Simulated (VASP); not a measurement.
# Sn7H2 in VASP: single point with PBEsol

Aim: the single point of Sn7H2 with PBEsol.

Program: VASP 6.6.1. These are calculated values, not measurements. Logs are shortened: lines on timing, memory, paths and dates and some standing lists are left out, and cuts for length are marked.

## (1) The cell of the first run

The cell holds a slab with vacuum, 18 atoms: a = 4.626 Å, b = 9.251 Å, c = 23.678 Å, α = 90.00°, β = 90.00°, γ = 90.00°.

## (2) Single point, PBEsol

Contents of INCAR:

```
  PREC = Accurate
  ENCUT = 520
  EDIFF = 1E-6
  ISMEAR = 0
  SIGMA = 0.05
  LREAL = Auto
  LASPH = True
  NELM = 100
  ALGO = Normal
  ISIF = 2
  LWAVE = False
  LCHARG = True
  LDIPOL = True
  IDIPOL = 3
  DIPOL = 0.5 0.5 0.366
  GGA = PS
  LELF = True
  LVHAR = True
  LVACPOTAV = True
  NBANDS = 115
```

Contents of KPOINTS:

```
regular mesh
0
Gamma
  6 3 1
```

Contents of POSCAR:

```
Sn7H2
1.0
    4.6255803528      0.0000000000      0.0000000000
    0.0000000000      9.2511607056      0.0000000000
    0.0000000000      0.0000000000     23.6784741770
Sn H
14 4
Direct
    0.0000000000      0.2500000000      0.2118437377
    0.0000000000      0.7500000000      0.2118437377
    0.0000000000      0.5000000000      0.2809102496
    0.0000000000      0.0000000000      0.2809102496
    0.5000000000      0.5000000000      0.3499767614
    0.5000000000      0.0000000000      0.3499767614
    0.5000000000      0.7540461159      0.4242723136
    0.5000000000      0.2474976530      0.4184586377
    0.0000000000      0.7563199048      0.4999438472
    0.0000000000      0.2466911386      0.4869728826
    0.0000000000      0.0189710148      0.5722511430
    0.0000000000      0.4858813260      0.5611410506
    0.5000000000      0.1579862532      0.6254521492
    0.5000000000      0.4704942514      0.6359257970
   -0.3045898427      0.2500000000      0.1694126054
    0.3045898427      0.2500000000      0.1694126054
    0.3027625626      0.7500000000      0.1688415084
   -0.3027625626      0.7500000000      0.1688415084
```

Potentials or basis: VASP PAW PBE potentials, release 64 (Sn_d, H).

Command:

```bash
$ cat potpaw_PBE.64/Sn_d/POTCAR potpaw_PBE.64/H/POTCAR > POTCAR
$ mpirun -np 1 vasp_std > vasp.out
```

OUTCAR:

```text
PREC = Accurate
   ENCUT = 520
   EDIFF = 1E-6
   ISMEAR = 0
   LREAL = Auto
   LASPH = True
   NELM = 100
   ISIF = 2
   GGA = PS

 ion  position               nearest neighbor table
   1  0.000  0.250  0.212-  15 1.73  16 1.73   3 2.83   4 2.83
   2  0.000  0.750  0.212-  17 1.73  18 1.73   3 2.83   4 2.83
   3  0.000  0.500  0.281-   5 2.83   5 2.83   1 2.83   2 2.83
   4  0.000  0.000  0.281-   6 2.83   6 2.83   1 2.83   2 2.83
   5  0.500  0.500  0.350-   3 2.83   3 2.83   8 2.84   7 2.94
   6  0.500  0.000  0.350-   8 2.81   4 2.83   4 2.83   7 2.88
   7  0.500  0.754  0.424-   6 2.88   9 2.93   9 2.93   5 2.94
   8  0.500  0.247  0.418-   6 2.81  10 2.83  10 2.83   5 2.84
   9  0.000  0.756  0.500-  12 2.89   7 2.93   7 2.93  11 2.97
  10  0.000  0.247  0.487-  12 2.83   8 2.83   8 2.83  11 2.92
  11  0.000  0.019  0.572-  10 2.92  13 2.93  13 2.93   9 2.97
  12  0.000  0.486  0.561-  10 2.83   9 2.89  14 2.92  14 2.92
  13  0.500  0.158  0.625-  14 2.90  11 2.93  11 2.93
  14  0.500  0.470  0.636-  13 2.90  12 2.92  12 2.92
  15  0.695  0.250  0.169-   1 1.73
  16  0.305  0.250  0.169-   1 1.73
  17  0.303  0.750  0.169-   2 1.73
  18  0.697  0.750  0.169-   2 1.73

  LATTYP: Found a simple orthorhombic cell.
 ALAT       =     4.6255803528
 B/A-ratio  =     2.0000000000
 C/A-ratio  =     5.1190277481

  Lattice vectors:

 A1 = (   4.6255803528,   0.0000000000,   0.0000000000)
 A2 = (   0.0000000000,   9.2511607056,   0.0000000000)
 A3 = (   0.0000000000,   0.0000000000,  23.6784741770)

Analysis of symmetry for initial positions (statically):
=====================================================================
 Subroutine PRICEL returns:
 Original cell was already a primitive cell.

 Routine SETGRP: Setting up the symmetry group for a
 simple orthorhombic supercell.

 Subroutine GETGRP returns: Found  2 space group operations
 (whereof  2 operations were pure point group operations)
 out of a pool of  8 trial point group operations.

The static configuration has the point symmetry C_1h.

Analysis of symmetry for dynamics (positions and initial velocities):
=====================================================================
 Subroutine PRICEL returns:
 Original cell was already a primitive cell.

 Routine SETGRP: Setting up the symmetry group for a
 simple orthorhombic supercell.

 Subroutine GETGRP returns: Found  2 space group operations
 (whereof  2 operations were pure point group operations)
 out of a pool of  8 trial point group operations.

The dynamic configuration has the point symmetry C_1h.

 Subroutine INISYM returns: Found  2 space group operations
 (whereof  2 operations are pure point group operations),
 and found     1 'primitive' translations

----------------------------------------------------------------------------------------

                                     Primitive cell

  volume of cell :    1013.2490

  direct lattice vectors                    reciprocal lattice vectors
     4.625580353  0.000000000  0.000000000     0.216189088  0.000000000  0.000000000
     0.000000000  9.251160706  0.000000000     0.000000000  0.108094544  0.000000000
     0.000000000  0.000000000 23.678474177     0.000000000  0.000000000  0.042232451

  length of vectors
     4.625580353  9.251160706 23.678474177     0.216189088  0.108094544  0.042232451

  position of ions in fractional coordinates (direct lattice)
     0.000000000  0.250000000  0.211843738
     0.000000000  0.750000000  0.211843738
     0.000000000  0.500000000  0.280910250
     0.000000000  0.000000000  0.280910250
     0.500000000  0.500000000  0.349976761
     0.500000000  0.000000000  0.349976761
[... 10 lines left out ...]
     0.302762563  0.750000000  0.168841508
     0.697237437  0.750000000  0.168841508

  ion indices of the primitive-cell ions
   primitive index   ion index
                 1           1
                 2           2
                 3           3
                 4           4
                 5           5
                 6           6
[... 10 lines left out ...]
                17          17
                18          18

----------------------------------------------------------------------------------------

 KPOINTS: regular mesh

Automatic generation of k-mesh.
 Grid dimensions read from file:
 generate k-points for:    6    3    1

 Generating k-lattice:

  Cartesian coordinates                     Fractional coordinates (reciprocal lattice)
     0.036031515  0.000000000  0.000000000     0.166666667  0.000000000  0.000000000
     0.000000000  0.036031515  0.000000000     0.000000000  0.333333333  0.000000000
     0.000000000  0.000000000  0.042232451     0.000000000  0.000000000  1.000000000

  Length of vectors
     0.036031515  0.036031515  0.042232451

  Shift w.r.t. Gamma in fractional coordinates (k-lattice)
     0.000000000  0.000000000  0.000000000

 Subroutine IBZKPT returns following result:
 ===========================================

 Found      8 irreducible k-points:

 Following reciprocal coordinates:
            Coordinates               Weight
  0.000000  0.000000  0.000000      1.000000
  0.166667  0.000000  0.000000      2.000000
  0.333333  0.000000  0.000000      2.000000
  0.500000  0.000000  0.000000      1.000000
  0.000000  0.333333  0.000000      2.000000
  0.166667  0.333333  0.000000      4.000000
  0.333333  0.333333  0.000000      4.000000
  0.500000  0.333333  0.000000      2.000000
   k-points           NKPTS =      8   k-points in BZ     NKDIM =      8   number of bands    NBANDS=    115
   number of dos      NEDOS =    301   number of ions     NIONS =     18
   total plane-waves  NPLWV = 453600
   dimension x,y,z NGX =    36 NGY =   70 NGZ =  180
   dimension x,y,z NGXF=    72 NGYF=  140 NGZF=  360
   ions per type =              14   4
   NGX,Y,Z   is equivalent  to a cutoff of  12.94, 12.58, 12.64 a.u.
   NGXF,Y,Z  is equivalent  to a cutoff of  25.88, 25.16, 25.28 a.u.
 SYSTEM =  unknown system
   PREC   = accura    normal or accurate (medium, high low for compatibility)
   ISTART =      0    job   : 0-new  1-cont  2-samecut
   ICHARG =      2    charge: 1-file 2-atom 10-const
   ISPIN  =      1    spin polarized calculation?
   LNONCOLLINEAR =      F non collinear calculations
   LSORBIT =      F    spin-orbit coupling
   LASPH  =      T    aspherical Exc in radial PAW
   ENCUT  =  520.0 eV  38.22 Ry    6.18 a.u.   8.60 17.20 44.03*2*pi/ulx,y,z
   NELM   =    100;   NELMIN=  2; NELMDL= -5     # of ELM steps
   EDIFF  = 0.1E-05   stopping-criterion for ELM
   LREAL  =      T    real-space projection
   EDIFFG = 0.1E-04   stopping-criterion for IOM
   NSW    =      0    number of steps for IOM
   IBRION =     -1    ionic relax: 0-MD 1-quasi-New 2-CG
   NFREE  =      0    steps in history (QN), initial steepest desc. (CG)
   ISIF   =      2    stress and relaxation
   ISYM   =      2    0-nonsym 1-usesym 2-fastsym
   POTIM  = 0.5000    time-step for ionic-motion
   TEBEG  =    0.0;   TEEND  =   0.0 temperature during run
   PSTRESS=    0.0 pullay stress
   NELECT =     200.0000    total number of electrons
   NUPDOWN=      -1.0000    fix difference up-down
   EMIN   =  10.00;   EMAX   =-10.00  energy-range for DOS
   EFERMI =   0.00;   METHOD = LEGACY
   ISMEAR =     0;   SIGMA  =   0.05  broadening in eV -4-tet -1-fermi 0-gaus
   EFERMI_NEDOS =   21; number of points for ismear=-14 and -15
   IALGO  =     38    algorithm
   IMIX   =      4    mixing-type and parameters
     AMIX     =   0.40;   BMIX     =  1.00
     AMIX_MAG =   1.60;   BMIX_MAG =  1.00
  volume/ion in A,a.u.               =      56.29       379.87
  Fermi-wavevector in a.u.,A,eV,Ry     =   0.953190  1.801268 12.361859  0.908571
  Thomas-Fermi vector in A             =   2.081822
   LORBIT       =      0    0 simple, 1 ext, 2 COOP (PROOUT), +10 PAW based schemes
   GGA     = PS    functional components
   LHFCALC =     F    Hartree Fock is set to
   AEXX    =    0.0000 exact exchange contribution
   IVDW    =     0    specifies the selected vdW correction
   LEPSILON=     F    determine dielectric tensor
   LRPA    =     F    only Hartree local field effects (RPA)
 non-spin polarized calculation
 Gauss-broadening in eV      SIGMA  =   0.05
  energy-cutoff  :      520.00
  volume of cell :     1013.25
 maximum number of plane-waves:     27334
 NGX is ok and might be reduce to    36

 dipolmoment           0.000000      0.000000      0.110833 electrons x Angstroem

 number of electron     199.9999963 magnetization

 dipolmoment           0.000000      0.000000     -0.051777 electrons x Angstroem

 Free energy of the ion-electron system (eV)
  ---------------------------------------------------
  ext. energy  EPLUGINS =         0.00000000
  ---------------------------------------------------
  free energy    TOTEN  =       -68.53166765 eV

  energy without entropy =      -68.52492013  energy(sigma->0) =      -68.52829389

 E-fermi :   0.1684     XC(G=0):  -5.0801

 val. band max:        0.1575180195   @ k =   0.5000   0.0000   0.0000
 cond. band min:       0.1932260390   @ k =   0.5000   0.3333   0.0000
 fundamental gap:      0.0357080195
 Fermi energy:         0.1683524618

 k-point     1 :       0.0000    0.0000    0.0000
  band No.  band energies     occupation
      1     -21.3281      2.00000
      2     -21.3239      2.00000
      3     -21.2730      2.00000
      4     -21.2309      2.00000
      5     -21.2221      2.00000
      6     -21.2173      2.00000
[... 104 lines left out ...]
    111       2.7206      0.00000
    112       2.9308      0.00000

 k-point     2 :       0.1667    0.0000    0.0000
  band No.  band energies     occupation
      1     -21.3334      2.00000
      2     -21.3175      2.00000
      3     -21.2731      2.00000
      4     -21.2322      2.00000
      5     -21.2216      2.00000
      6     -21.2081      2.00000
[... 104 lines left out ...]
    111       2.9229      0.00000
    112       3.1273      0.00000

 k-point     3 :       0.3333    0.0000    0.0000
  band No.  band energies     occupation
      1     -21.3368      2.00000
      2     -21.3107      2.00000
      3     -21.2743      2.00000
      4     -21.2246      2.00000
      5     -21.2156      2.00000
      6     -21.2006      2.00000
[... 104 lines left out ...]
    111       3.1857      0.00000
    112       3.3272      0.00000

 k-point     4 :       0.5000    0.0000    0.0000
  band No.  band energies     occupation
      1     -21.3375      2.00000
      2     -21.3075      2.00000
      3     -21.2754      2.00000
      4     -21.2150      2.00000
      5     -21.2037      2.00000
      6     -21.1983      2.00000
[... 104 lines left out ...]
    111       3.2657      0.00000
    112       3.3573      0.00000

 k-point     5 :       0.0000    0.3333    0.0000
  band No.  band energies     occupation
      1     -21.3282      2.00000
      2     -21.3239      2.00000
      3     -21.2729      2.00000
      4     -21.2313      2.00000
      5     -21.2216      2.00000
      6     -21.2172      2.00000
[... 104 lines left out ...]
    111       2.9942      0.00000
    112       3.1208      0.00000

 k-point     6 :       0.1667    0.3333    0.0000
  band No.  band energies     occupation
      1     -21.3334      2.00000
      2     -21.3175      2.00000
      3     -21.2731      2.00000
      4     -21.2323      2.00000
      5     -21.2216      2.00000
      6     -21.2083      2.00000
[... 104 lines left out ...]
    111       3.1356      0.00000
    112       3.2710      0.00000

 k-point     7 :       0.3333    0.3333    0.0000
  band No.  band energies     occupation
      1     -21.3368      2.00000
      2     -21.3107      2.00000
      3     -21.2743      2.00000
      4     -21.2243      2.00000
      5     -21.2167      2.00000
      6     -21.1999      2.00000
[... 104 lines left out ...]
    111       2.9909      0.00000
    112       3.4827      0.00000

 k-point     8 :       0.5000    0.3333    0.0000
  band No.  band energies     occupation
      1     -21.3375      2.00000
      2     -21.3075      2.00000
      3     -21.2754      2.00000
      4     -21.2158      2.00000
      5     -21.2033      2.00000
      6     -21.1989      2.00000
[... 104 lines left out ...]
    111       3.0807      0.00000
    112       3.4314      0.00000
 [bands above 112 left out]

------------------------ aborting loop because EDIFF is reached ----------------------------------------

  FORCE on cell =-STRESS in cart. coord.  units (eV):
  Direction    XX          YY          ZZ          XY          YZ          ZX
  --------------------------------------------------------------------------------------
  -------------------------------------------------------------------------------------
  Total       -2.2161136     -4.9543134     -4.8560212      0.0000000     -0.0251560      0.0000000
  in kB       -3.5041802     -7.8338975     -7.6784752      0.0000000     -0.0397773      0.0000000
  external PRESSURE =      -6.3388510 kB  Pullay stress =       0.0000000 kB

 VOLUME and BASIS-vectors are now :
 -----------------------------------------------------------------------------
  energy-cutoff  :      520.00
  volume of cell :     1013.25
      direct lattice vectors                 reciprocal lattice vectors
     4.625580353  0.000000000  0.000000000     0.216189088  0.000000000  0.000000000
     0.000000000  9.251160706  0.000000000     0.000000000  0.108094544  0.000000000
     0.000000000  0.000000000 23.678474177     0.000000000  0.000000000  0.042232451

 POSITION                                       TOTAL-FORCE (eV/Angst)
 -----------------------------------------------------------------------------------
      0.00000      2.31279      5.01614         0.000000     -0.038211      0.224117
      0.00000      6.93837      5.01614         0.000000      0.026812      0.157877
      0.00000      4.62558      6.65153         0.000000      0.086987     -0.131880
      0.00000      0.00000      6.65153         0.000000     -0.076001     -0.110006
      2.31279      4.62558      8.28692         0.000000      0.179021      0.321627
      2.31279      0.00000      8.28692         0.000000     -0.189053      0.050207
[... 10 lines left out ...]
      1.40045      6.93837      3.99791        -0.021384     -0.012048      0.014067
      3.22513      6.93837      3.99791         0.021384     -0.012048      0.014067
 -----------------------------------------------------------------------------------
    total drift:                                0.000000      0.003624     -0.023892

  FREE ENERGIE OF THE ION-ELECTRON SYSTEM (eV)
  ---------------------------------------------------
  free  energy   TOTEN  =       -68.5316676451 eV

  energy  without entropy=      -68.5249201324  energy(sigma->0) =      -68.52829389

 vacuum level on the upper side and lower side of the slab         4.519         4.740
```

Run time: 27 min. Hardware: 1 thread of AMD EPYC 9R14 (Zen 4), shared host; peak memory 1.1 GiB.

What came out:

* Free energy: -68.5317 eV
* Largest force: 0.893 eV/Å
* Band gap on the k mesh: zero (bands 100 and 101 overlap by 0.06 eV)

Forces in eV/Å, atoms in the order of the input:
```
Sn   0.000 -0.038  0.224
Sn   0.000  0.027  0.158
Sn   0.000  0.087 -0.132
Sn   0.000 -0.076 -0.110
Sn   0.000  0.179  0.322
Sn   0.000 -0.189  0.050
Sn   0.000 -0.005  0.018
Sn   0.000  0.000  0.030
Sn   0.000 -0.015 -0.009
Sn   0.000  0.016  0.014
Sn   0.000  0.013  0.008
Sn   0.000 -0.008 -0.009
Sn   0.000  0.001 -0.893
Sn   0.000  0.005  0.311
H    0.023  0.014 -0.005
H   -0.023  0.014 -0.005
H   -0.021 -0.012  0.014
H    0.021 -0.012  0.014
```

Caveat: the PAW data sets were made with another functional, which shifts forces and pressure a little; spin-orbit coupling is left out, which moves the levels of the heavy elements.

The gap in the log of VASP goes by the Fermi energy; the results here count the filled bands.